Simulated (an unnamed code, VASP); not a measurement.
# Two plane-wave programs on SnO

```
Sn O
1.0
     2.73691   -2.73780    0.00000
     2.73691    2.73780    0.00000
     0.00000    0.00000   10.22196
Sn O
4 4
Direct
  0.73655 0.26345 0.86386
  0.26345 0.73655 0.13614
  0.76345 0.23655 0.36386
  0.23655 0.76345 0.63614
  0.26194 0.23806 0.25000
  0.73806 0.76194 0.75000
  0.23806 0.26194 0.75000
  0.76194 0.73806 0.25000
```

Alike in both runs: task single point; functional r2SCAN; k mesh 6 × 6 × 2; no spin polarisation.

```csv
,VASP,unnamed code
version,VASP 6.6.1,unnamed code
potentials or method,"VASP PAW PBE potentials, release 64 (Sn_d, O), cutoff 520 eV","plane waves, PAW"
occupations,"gaussian, width 0.01 eV",fixed
valence electrons in the cell,80,80
```

The unnamed code gave:

* gap on the k mesh at the Fermi level (eV): 0.71

Question: Which values does VASP return?

Answer: gap on the k mesh at the Fermi level (eV): 0.72.

VASP's potentials were made for PBE, not for r2SCAN.
